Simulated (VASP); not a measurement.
Set up this calculation in VASP 6.6.1, as the native input.

| Item | Value |
| --- | --- |
| Task | single point |
| Functional | PBE |
| Potentials or basis | VASP PAW PBE potentials, release 64 (Ni_sv_GW, O) |
| Cutoff | 700 eV |
| k mesh | 6 × 6 × 4 |
| Occupations | gaussian, width 0.1 eV |
| Spin | no spin polarisation |
| Dipole correction | no |
| Further INCAR settings | ALGO = Normal; EDIFF = 1e-06; NBANDS = 32 |

The structure of NiO lies in POSCAR:

```
NiO
1.0
    3.5957334639      0.0000000000      0.0123167556
    0.0000000000      2.6429907451      0.0000000000
   -0.0379813296      0.0000000000      4.9395995310
Ni O
2 2
Direct
    0.0000000000      0.0000000000      0.0000000000
    0.0000000000      0.0000000000      0.5000000000
    0.8273803888      0.5000000000      0.2494869475
    0.1726196112      0.5000000000      0.7505130525
```

These files were run (other wordings do the same):

INCAR

```
PREC = Accurate ; ENCUT = 700
EDIFF = 1E-6 ; ISMEAR = 0
SIGMA = 0.1 ; LREAL = False
LASPH = True ; NELM = 120
ALGO = Normal ; ISIF = 2
LWAVE = False ; LCHARG = True
GGA = PE ; LELF = True
LVHAR = True ; NBANDS = 32
GGA_COMPAT = False
```

KPOINTS

```
regular mesh
0
Gamma
  6 6 4
```

Potentials or basis: VASP PAW PBE potentials, release 64 (Ni_sv_GW, O).

Run with:

```sh
$ cat potpaw_PBE.64/Ni_sv_GW/POTCAR potpaw_PBE.64/O/POTCAR > POTCAR
$ mpirun -np 1 vasp_std > vasp.out
```

It gave:

The pressure is -0.3 GPa and the largest force is 0.017 eV/Å. The band gap on the k mesh is zero (bands 24 and 25 overlap by 0.07 eV).

Caveat: the k points lie up to 0.40 Å⁻¹ apart; the run has no spin polarisation; semilocal functionals often make such compounds metallic where correlation or magnetic order opens a gap, which also shifts bond lengths.

Wall time 75 s on 1 thread of Intel(R) Xeon(R) 6975P-C (Granite Rapids) (shared host), peak memory 0.27 GiB.
